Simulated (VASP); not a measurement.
Here is a VASP 6.6.1 calculation.

The input INCAR:

```
SYSTEM = Pd
ALGO     = Normal         ! electronic algorithm
EDIFF    = 1E-6           ! SCF threshold, eV
ENCUT    = 290            ! plane-wave cutoff, eV
GGA      = PE             ! functional
GGA_COMPAT= .False.      
ISMEAR   = 2              ! smearing method
LASPH    = .True.         ! aspherical terms in the spheres
LCHARG   = .False.        ! write CHGCAR
LMAXMIX  = 4              ! l up to which the mixer works
LREAL    = .False.        ! projectors in reciprocal space
LWAVE    = .False.        ! write WAVECAR
NBANDS   = 22             ! bands
NELM     = 120            ! most SCF steps
PREC     = Accurate       ! precision mode
SIGMA    = 0.1            ! smearing width, eV
```

File KPOINTS:

```
Automatic mesh
0
Gamma
  12 12 7
  0 0 0
```

The input KPOINTS_OPT:

```
path GMKGALHA,LM,KH
12
line-mode
reciprocal
 0.0000000000  0.0000000000  0.0000000000  G
 0.5000000000  0.0000000000  0.0000000000  M

 0.5000000000  0.0000000000  0.0000000000  M
 0.3333333333  0.3333333333  0.0000000000  K

 0.3333333333  0.3333333333  0.0000000000  K
 0.0000000000  0.0000000000  0.0000000000  G

 0.0000000000  0.0000000000  0.0000000000  G
 0.0000000000  0.0000000000  0.5000000000  A

 0.0000000000  0.0000000000  0.5000000000  A
 0.5000000000  0.0000000000  0.5000000000  L

 0.5000000000  0.0000000000  0.5000000000  L
 0.3333333333  0.3333333333  0.5000000000  H

 0.3333333333  0.3333333333  0.5000000000  H
 0.0000000000  0.0000000000  0.5000000000  A

 0.5000000000  0.0000000000  0.5000000000  L
 0.5000000000  0.0000000000  0.0000000000  M

 0.3333333333  0.3333333333  0.0000000000  K
 0.3333333333  0.3333333333  0.5000000000  H
```

POSCAR

```
Pd
1.0
    2.7836650458      0.0000000000      0.0000000000
   -1.3918325229      2.4107246453      0.0000000000
    0.0000000000      0.0000000000      4.6288930000
Pd
2
Direct
    0.3333333333      0.6666666667      0.2500000000
    0.6666666667      0.3333333333      0.7500000000
```

Potentials or basis: VASP PAW PBE potentials, release 64 (Pd).

Launch:

```bash
$ cat potpaw_PBE.64/Pd/POTCAR > POTCAR
$ mpirun -np 1 vasp_std > vasp.out
```

(1) What does it give for the pressure?

(2) Estimate the band gap along the path.

Results:

(1) -1.7 GPa.

(2) zero within the smearing.

Caveat: the cutoff is under 1.25 times the usual one of these potentials, so pressure, stress and relaxed cells hold a basis-set (Pulay) error.

The PBE band structure behind this (2 atoms in its input) took 18 s of wall time on one MPI rank of Intel Xeon 6975P-C (Granite Rapids). The host was shared with other jobs.
